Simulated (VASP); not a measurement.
# Zn4Se3S in VASP: a series of runs, part 3 of 3

VASP 6.6.1. Earlier steps stand in the parts before.

## (4) Single point, PBE

This run uses another cell than the first one, of 22.66 Å³/atom.

INCAR

```
SYSTEM = Zn4Se3S
PREC = Accurate ; ENCUT = 520
EDIFF = 1E-6 ; ISMEAR = 0
SIGMA = 0.1 ; LREAL = .False.
LASPH = .True. ; NELM = 80
ALGO = Normal ; ISIF = 2
LWAVE = .False. ; LCHARG = .True.
GGA = PE ; LELF = .True.
LVHAR = .True. ; NBANDS = 46
```

KPOINTS

```
regular mesh
0
Gamma
  4 4 4
  0 0 0
```

POSCAR

```
Zn4Se3S
1.0
    5.6603129393      0.0000000000      0.0000000000
    0.0000000000      5.6603129393      0.0000000000
   -2.8301564697     -2.8301564697      5.6570898788
Zn Se S
4 3 1
Direct
    0.3801694319      0.8633052789      0.2434747108
    0.8633052789      0.3801694319      0.2434747108
    0.1366947211      0.1366947211      0.7565252892
    0.6198305681      0.6198305681      0.7565252892
    0.2500000000      0.7500000000      0.5000000000
    0.7500000000      0.2500000000      0.5000000000
    0.0000000000      0.0000000000      1.0000000000
    0.5000000000      0.5000000000      1.0000000000
```

Potentials or basis: VASP PAW PBE potentials, release 64 (Zn, Se, S).

Started as:

```sh
$ cat potpaw_PBE.64/Zn/POTCAR potpaw_PBE.64/Se/POTCAR potpaw_PBE.64/S/POTCAR > POTCAR
$ mpirun -np 1 vasp_std > vasp.out
```

OUTCAR:

```text
SYSTEM = Zn4Se3S
   PREC = Accurate
   ENCUT = 520
   EDIFF = 1E-6
   ISMEAR = 0
   LREAL = .False.
   LASPH = .True.
   NELM = 80
   ISIF = 2
   GGA = PE

 ion  position               nearest neighbor table
   1  0.380  0.863  0.243-   8 2.37   6 2.47   5 2.47   7 2.49
   2  0.863  0.380  0.243-   8 2.37   5 2.47   6 2.47   7 2.49
   3  0.137  0.137  0.757-   8 2.37   6 2.47   5 2.47   7 2.49
   4  0.620  0.620  0.757-   8 2.37   6 2.47   5 2.47   7 2.49
   5  0.250  0.750  0.500-   2 2.47   3 2.47   4 2.47   1 2.47
   6  0.750  0.250  0.500-   1 2.47   3 2.47   4 2.47   2 2.47
   7  0.000  0.000  0.000-   4 2.49   2 2.49   1 2.49   3 2.49
   8  0.500  0.500  0.000-   3 2.37   2 2.37   1 2.37   4 2.37

  LATTYP: Found a body centered tetragonal cell.
 ALAT       =     5.6603129393
 C/A-ratio  =     1.9988611723

  Lattice vectors:

 A1 = (   2.8301564697,  -2.8301564696,  -5.6570898788)
 A2 = (  -2.8301564696,   2.8301564697,  -5.6570898788)
 A3 = (   2.8301564696,   2.8301564696,   5.6570898788)

Analysis of symmetry for initial positions (statically):
=====================================================================
 Subroutine PRICEL returns:
 Original cell was already a primitive cell.

 Routine SETGRP: Setting up the symmetry group for a
 body centered tetragonal supercell.

 Subroutine GETGRP returns: Found  8 space group operations
 (whereof  8 operations were pure point group operations)
 out of a pool of 16 trial point group operations.

The static configuration has the point symmetry D_2d.

Analysis of symmetry for dynamics (positions and initial velocities):
=====================================================================
 Subroutine PRICEL returns:
 Original cell was already a primitive cell.

 Routine SETGRP: Setting up the symmetry group for a
 body centered tetragonal supercell.

 Subroutine GETGRP returns: Found  8 space group operations
 (whereof  8 operations were pure point group operations)
 out of a pool of 16 trial point group operations.

The dynamic configuration has the point symmetry D_2d.

 Subroutine INISYM returns: Found  8 space group operations
 (whereof  8 operations are pure point group operations),
 and found     1 'primitive' translations

----------------------------------------------------------------------------------------

                                     Primitive cell

  volume of cell :     181.2483

  direct lattice vectors                    reciprocal lattice vectors
     5.660312939  0.000000000  0.000000000     0.176668677  0.000000000  0.088384666
     0.000000000  5.660312939  0.000000000     0.000000000  0.176668677  0.088384666
    -2.830156470 -2.830156470  5.657089879     0.000000000  0.000000000  0.176769332

  length of vectors
     5.660312939  5.660312939  6.929807875     0.197544098  0.197544098  0.176769332

  position of ions in fractional coordinates (direct lattice)
     0.380169432  0.863305279  0.243474711
     0.863305279  0.380169432  0.243474711
     0.136694721  0.136694721  0.756525289
     0.619830568  0.619830568  0.756525289
     0.250000000  0.750000000  0.500000000
     0.750000000  0.250000000  0.500000000
     0.000000000  0.000000000  0.000000000
     0.500000000  0.500000000  0.000000000

  ion indices of the primitive-cell ions
   primitive index   ion index
[... 47 lines left out ...]
  0.250000  0.250000  0.250000      4.000000
  0.500000  0.500000  0.250000      2.000000
  0.000000  0.000000  0.500000      1.000000
   k-points           NKPTS =     13   k-points in BZ     NKDIM =     13   number of bands    NBANDS=     46
   number of dos      NEDOS =    301   number of ions     NIONS =      8
   total plane-waves  NPLWV =  95256
   dimension x,y,z NGX =    42 NGY =   42 NGZ =   54
   dimension x,y,z NGXF=    84 NGYF=   84 NGZF=  108
   ions per type =               4   3   1
   NGX,Y,Z   is equivalent  to a cutoff of  12.34, 12.34, 12.95 a.u.
   NGXF,Y,Z  is equivalent  to a cutoff of  24.67, 24.67, 25.91 a.u.
 SYSTEM =  Zn4Se3S
   PREC   = accura    normal or accurate (medium, high low for compatibility)
   ISTART =      0    job   : 0-new  1-cont  2-samecut
   ICHARG =      2    charge: 1-file 2-atom 10-const
   ISPIN  =      1    spin polarized calculation?
   LNONCOLLINEAR =      F non collinear calculations
   LSORBIT =      F    spin-orbit coupling
   LASPH  =      T    aspherical Exc in radial PAW
   ENCUT  =  520.0 eV  38.22 Ry    6.18 a.u.  10.52 10.52 12.88*2*pi/ulx,y,z
   NELM   =     80;   NELMIN=  2; NELMDL= -5     # of ELM steps
   EDIFF  = 0.1E-05   stopping-criterion for ELM
   LREAL  =      F    real-space projection
   EDIFFG = 0.1E-04   stopping-criterion for IOM
   NSW    =      0    number of steps for IOM
   IBRION =     -1    ionic relax: 0-MD 1-quasi-New 2-CG
   NFREE  =      0    steps in history (QN), initial steepest desc. (CG)
   ISIF   =      2    stress and relaxation
   ISYM   =      2    0-nonsym 1-usesym 2-fastsym
   POTIM  = 0.5000    time-step for ionic-motion
   TEBEG  =    0.0;   TEEND  =   0.0 temperature during run
   PSTRESS=    0.0 pullay stress
   NELECT =      72.0000    total number of electrons
   NUPDOWN=      -1.0000    fix difference up-down
   EMIN   =  10.00;   EMAX   =-10.00  energy-range for DOS
   EFERMI =   0.00;   METHOD = LEGACY
   ISMEAR =     0;   SIGMA  =   0.10  broadening in eV -4-tet -1-fermi 0-gaus
   EFERMI_NEDOS =   21; number of points for ismear=-14 and -15
   IALGO  =     38    algorithm
   IMIX   =      4    mixing-type and parameters
     AMIX     =   0.40;   BMIX     =  1.00
     AMIX_MAG =   1.60;   BMIX_MAG =  1.00
  volume/ion in A,a.u.               =      22.66       152.89
  Fermi-wavevector in a.u.,A,eV,Ry     =   1.203449  2.274189 19.705173  1.448289
  Thomas-Fermi vector in A             =   2.339202
   LORBIT       =      0    0 simple, 1 ext, 2 COOP (PROOUT), +10 PAW based schemes
   GGA     = PE    functional components
   LHFCALC =     F    Hartree Fock is set to
   AEXX    =    0.0000 exact exchange contribution
   IVDW    =     0    specifies the selected vdW correction
   LEPSILON=     F    determine dielectric tensor
   LRPA    =     F    only Hartree local field effects (RPA)
 non-spin polarized calculation
 Gauss-broadening in eV      SIGMA  =   0.10
  energy-cutoff  :      520.00
  volume of cell :      181.25
 maximum number of plane-waves:      4954
   NGX = 21   NGY = 21   NGZ = 25

 number of electron      72.0000001 magnetization

 Free energy of the ion-electron system (eV)
  ---------------------------------------------------
  ext. energy  EPLUGINS =         0.00000000
  ---------------------------------------------------
  free energy    TOTEN  =       -24.90633040 eV

  energy without entropy =      -24.90633040  energy(sigma->0) =      -24.90633040

 E-fermi :   1.8997     XC(G=0):  -9.2593

 val. band max:        1.4766995283   @ k =   0.0000   0.0000   0.0000
 cond. band min:       2.8149222055   @ k =   0.0000   0.0000   0.0000
 fundamental gap:      1.3382226772
 Fermi energy:         1.8997378239

 k-point     1 :       0.0000    0.0000    0.0000
  band No.  band energies     occupation
      1     -11.5688      2.00000
      2     -10.5964      2.00000
      3     -10.5123      2.00000
      4     -10.4894      2.00000
      5      -4.9408      2.00000
      6      -4.9352      2.00000
[... 626 lines left out ...]
     45       9.4864      0.00000
     46       9.4959      0.00000

------------------------ aborting loop because EDIFF is reached ----------------------------------------

  FORCE on cell =-STRESS in cart. coord.  units (eV):
  Direction    XX          YY          ZZ          XY          YZ          ZX
  --------------------------------------------------------------------------------------
  -------------------------------------------------------------------------------------
  Total        0.2119298      0.2119298      0.2092614      0.0000000     -0.0000000     -0.0000000
  in kB        1.8733918      1.8733918      1.8498042      0.0000000     -0.0000000     -0.0000000
  external PRESSURE =       1.8655292 kB  Pullay stress =       0.0000000 kB

 VOLUME and BASIS-vectors are now :
 -----------------------------------------------------------------------------
  energy-cutoff  :      520.00
  volume of cell :      181.25
      direct lattice vectors                 reciprocal lattice vectors
     5.660312939  0.000000000  0.000000000     0.176668677  0.000000000  0.088384666
     0.000000000  5.660312939  0.000000000     0.000000000  0.176668677  0.088384666
    -2.830156470 -2.830156470  5.657089879     0.000000000  0.000000000  0.176769332

 POSITION                                       TOTAL-FORCE (eV/Angst)
 -----------------------------------------------------------------------------------
      1.46281      4.19751      1.37736         0.001195     -0.001195     -0.001852
      4.19751      1.46281      1.37736        -0.001195      0.001195     -0.001852
     -1.36735     -1.36735      4.27973         0.001195      0.001195      0.001852
      1.36735      1.36735      4.27973        -0.001195     -0.001195      0.001852
     -0.00000      2.83016      2.82854        -0.000000     -0.000000      0.000000
      2.83016     -0.00000      2.82854        -0.000000     -0.000000      0.000000
      0.00000      0.00000      0.00000        -0.000000     -0.000000      0.000000
      2.83016      2.83016      0.00000        -0.000000     -0.000000      0.000000
 -----------------------------------------------------------------------------------
    total drift:                               -0.000062     -0.000062     -0.000027

  FREE ENERGIE OF THE ION-ELECTRON SYSTEM (eV)
  ---------------------------------------------------
  free  energy   TOTEN  =       -24.9063304005 eV

  energy  without entropy=      -24.9063304005  energy(sigma->0) =      -24.90633040
```

It took 80 s on 1 thread of Intel Xeon 6975P-C (Granite Rapids), shared host; peak memory 0.34 GiB.

What came out:

| Property | Result |
| --- | --- |
| Free energy | -24.9063 eV |
| Pressure | 0.2 GPa |
| Band gap on the k mesh | 1.34 eV |

Forces in eV/Å, atoms in the order of the input:
```
Zn   0.001 -0.001 -0.002
Zn  -0.001  0.001 -0.002
Zn   0.001  0.001  0.002
Zn  -0.001 -0.001  0.002
Se   0.000  0.000  0.000
Se   0.000  0.000  0.000
Se   0.000  0.000  0.000
S    0.000  0.000  0.000
```

Levels at points of the mesh, in eV from the valence-band top:
```tsv
k point	band 33	band 34	band 35	band 36	band 37	band 38	band 39	band 40
(0.00, 0.00, 0.00)	-2.07	0.00	0.00	0.00	1.34	3.14	3.58	5.46
(0.50, 0.00, 0.00)	-1.55	-1.54	-1.03	-0.72	4.08	4.16	4.63	4.74
(0.50, 0.50, 0.00)	-0.83	-0.71	-0.70	-0.65	2.59	2.71	4.10	4.31
(0.00, 0.00, 0.50)	-1.31	-1.31	-1.03	-1.03	3.03	3.22	3.59	3.59
```

## (5) Relaxation of cell and atoms, PBE

INCAR

```
PREC = Accurate
ENCUT = 600
EDIFF = 1E-6
ISMEAR = 0
SIGMA = 0.1
LREAL = False
LASPH = True
NELM = 100
ALGO = Normal
ISIF = 3
LWAVE = False
LCHARG = False
GGA = PE
IBRION = 2
NSW = 90
EDIFFG = -0.04
```

KPOINTS

```
Automatic mesh
0
Gamma
  4 4 4
```

POSCAR

```
Zn4Se3S
1.0
   -2.7535024500      2.7535024500      5.5070048900
    2.7535024500     -2.7535024500      5.5070048900
    2.7535024500      2.7535024500     -5.5070048900
Zn Se S
4 3 1
Direct
    0.8750000000      0.3750000000      0.0000000000
    0.3750000000      0.8750000000      0.0000000000
    0.1250000000      0.1250000000      0.5000000000
    0.6250000000      0.6250000000      0.5000000000
    0.7500000000      0.2500000000      0.5000000000
    0.2500000000      0.7500000000      0.5000000000
    0.0000000000      0.0000000000      0.0000000000
    0.5000000000      0.5000000000      0.0000000000
```

Started as:

```sh
$ cat potpaw_PBE.64/Zn/POTCAR potpaw_PBE.64/Se/POTCAR potpaw_PBE.64/S/POTCAR > POTCAR
$ mpirun -np 1 vasp_std > vasp.out
```

Wall time 8.5 min (1 thread of Intel Xeon 6975P-C (Granite Rapids), shared host); peak memory 0.48 GiB.

The run converged. Its results:

```yaml
Free_energy: -24.9034 eV
Relaxed_volume: 22.69 Å³/atom
Relaxed_cell: a = 6.934 Å, b = 6.934 Å, c = 6.934 Å, α = 131.80°, β = 131.80°, γ = 70.54°
Space_group_after_relaxing_to_0.1_Å: I-42m (No. 121)
Energy_gained_by_relaxing: 46.4 meV/atom
Ionic_steps: 6
Pressure_after_relaxing: 0.1 GPa
Largest_force_after_relaxing: 0.038 eV/Å
Band_gap_on_the_k_mesh: 1.33 eV
```

Forces on the atoms (eV/Å):
```
Zn   0.018 -0.018  0.028
Zn  -0.018  0.018  0.028
Zn   0.018  0.018 -0.028
Zn  -0.018 -0.018 -0.028
Se   0.000  0.000  0.000
Se   0.000  0.000  0.000
Se   0.000  0.000  0.000
S    0.000  0.000  0.000
```

Step by step:
```csv
step,energy change (eV),largest force (eV/Å),pressure (GPa),volume (Å³)
1,0.0000,0.6910,6.41,167.01
2,-0.3095,0.2888,-1.79,188.03
3,-0.3325,0.3640,-0.33,183.18
4,-0.3550,0.2422,-0.21,182.58
5,-0.3712,0.0447,0.14,181.41
6,-0.3713,0.0381,0.10,181.52
```

Final structure:
```yaml
crystal:
  lattice:
    - [-2.83124, 2.83124, 5.66121]
    - [2.83124, -2.83124, 5.66121]
    - [2.83124, 2.83124, -5.66121]
  atoms:
    - { symbol: Zn, position: [0.86342, 0.37947, 0.00000] }
    - { symbol: Zn, position: [0.37947, 0.86342, 0.00000] }
    - { symbol: Zn, position: [0.13658, 0.13658, 0.51605] }
    - { symbol: Zn, position: [0.62053, 0.62053, 0.48395] }
    - { symbol: Se, position: [0.75000, 0.25000, 0.50000] }
    - { symbol: Se, position: [0.25000, 0.75000, 0.50000] }
    - { symbol: Se, position: [0.00000, 0.00000, 0.00000] }
    - { symbol: S, position: [0.50000, 0.50000, 0.00000] }
```

Levels at points of the mesh, in eV from the valence-band top:
```
           k point  band 32  band 33  band 34  band 35  band 36  band 37  band 38  band 39  band 40  band 41
(0.00, 0.00, 0.00)    -2.07    -2.07     0.00     0.00     0.00     1.33     3.14     3.58     5.48     5.49
(0.50, 0.00, 0.00)    -1.72    -1.54    -1.54    -1.02    -0.73     4.07     4.15     4.64     4.74     4.97
(0.50, 0.50, 0.00)    -1.02    -0.83    -0.71    -0.69    -0.64     2.59     2.71     4.09     4.32     6.23
(0.50, 0.50, 0.50)    -1.98    -1.32    -1.32    -1.01    -1.01     3.02     3.24     3.59     3.59     3.85
```

## (6) Single point, PBE

This run uses another cell than the first one, of 22.66 Å³/atom.

INCAR

```
PREC = Accurate ; ENCUT = 520
EDIFF = 1E-6 ; ISMEAR = 0
SIGMA = 0.1 ; LREAL = False
LASPH = True ; NELM = 80
ALGO = Normal ; ISIF = 2
LWAVE = False ; LCHARG = False
GGA = PE ; NBANDS = 46
```

KPOINTS is that of step 5.

POSCAR

```
Zn4Se3S
1.0
    5.6621868894      0.0004437202      0.0002538084
    0.0004119573      5.6603774915      0.0003030328
   -2.8310593749     -2.8301100287      5.6563547241
Zn Se S
4 3 1
Direct
    0.3802423221      0.8634820908      0.2435368699
    0.8634073018      0.3802779368      0.2434493014
    0.1366479737      0.1366039736      0.7566359575
    0.6197430594      0.6196809447      0.7564302625
    0.2500446032      0.7500519344      0.5000040169
    0.7500978575      0.2500055480      0.4999651177
   -0.0001176903     -0.0000835063      0.9999823866
    0.4999345725      0.4999810781      0.9999960874
```

Potentials or basis: VASP PAW PBE potentials, release 64 (Zn, Se, S).

Started as:

```sh
$ cat potpaw_PBE.64/Zn/POTCAR potpaw_PBE.64/Se/POTCAR potpaw_PBE.64/S/POTCAR > POTCAR
$ mpirun -np 1 vasp_std > vasp.out
```

Wall time 3.4 min (1 thread of Intel Xeon 6975P-C (Granite Rapids), shared host); peak memory 0.45 GiB.

It converged, with:

```yaml
Free_energy: -24.9064 eV
Pressure: 0.2 GPa
Largest_force: 0.005 eV/Å
Band_gap_on_the_k_mesh: 1.34 eV
```

Forces on the atoms (eV/Å):
```
Zn   0.001 -0.003 -0.003
Zn  -0.003  0.001 -0.001
Zn   0.003  0.004  0.001
Zn  -0.001 -0.001  0.003
Se  -0.001  0.000  0.000
Se  -0.001  0.000  0.001
Se   0.001  0.000  0.000
S    0.000  0.000  0.000
```

Levels at points of the mesh, in eV from the valence-band top:
| k point | band 34 | band 35 | band 36 | band 37 | band 38 | band 39 |
| --- | --- | --- | --- | --- | --- | --- |
| (0.00, 0.00, 0.00) | 0.00 | 0.00 | 0.00 | 1.34 | 3.13 | 3.57 |
| (0.50, 0.00, 0.00) | -1.54 | -1.03 | -0.72 | 4.08 | 4.16 | 4.63 |
| (0.00, 0.50, 0.00) | -1.54 | -1.03 | -0.72 | 4.08 | 4.16 | 4.63 |
| (0.50, 0.50, 0.00) | -0.71 | -0.70 | -0.65 | 2.59 | 2.71 | 4.10 |
| (0.00, 0.00, 0.50) | -1.31 | -1.03 | -1.03 | 3.03 | 3.22 | 3.59 |
| (0.50, 0.00, 0.50) | -1.54 | -1.03 | -0.72 | 4.08 | 4.16 | 4.63 |
| (0.00, 0.50, 0.50) | -1.54 | -1.03 | -0.72 | 4.08 | 4.16 | 4.63 |
| (0.50, 0.50, 0.50) | -0.71 | -0.70 | -0.66 | 2.59 | 2.71 | 4.10 |

## (7) Summary

```csv
task,cell,cutoff (eV),gap on the mesh (eV),pressure (GPa),largest force (eV/Å)
single point,"a = 6.745 Å, angles 131.8, 131.8, 70.5°, 8 atoms, atomic positions A",520,1.71,6.4,0.69
single point,"a = 6.926 Å, angles 131.8, 131.8, 70.6°, 8 atoms, atomic positions B",520,1.35,0.3,0.06
single point,"a = 5.660, b = 5.660, c = 6.930 Å, angles 114.1, 114.1, 90.0°, 8 atoms, atomic positions C",520,1.34,0.2,-
relaxation of cell and atoms,"relaxed from a = 6.745 Å, angles 131.8, 131.8, 70.5°, 8 atoms, atomic positions A",600,1.33,0.1,0.04
single point,"a = 5.662, b = 5.660, c = 6.930 Å, angles 114.1, 114.1, 90.0°, 8 atoms, atomic positions D",520,1.34,0.2,-
```

Alike in all rows: level PBE; potentials or basis VASP PAW PBE potentials, release 64 (Zn, Se, S); no spin polarisation; k mesh 4 × 4 × 4; smearing gaussian 0.1 eV.

Caveats: the cell stands under pressure (at least some runs).

Total energies depend on the potentials used, so only differences within one code and one set of settings carry meaning.
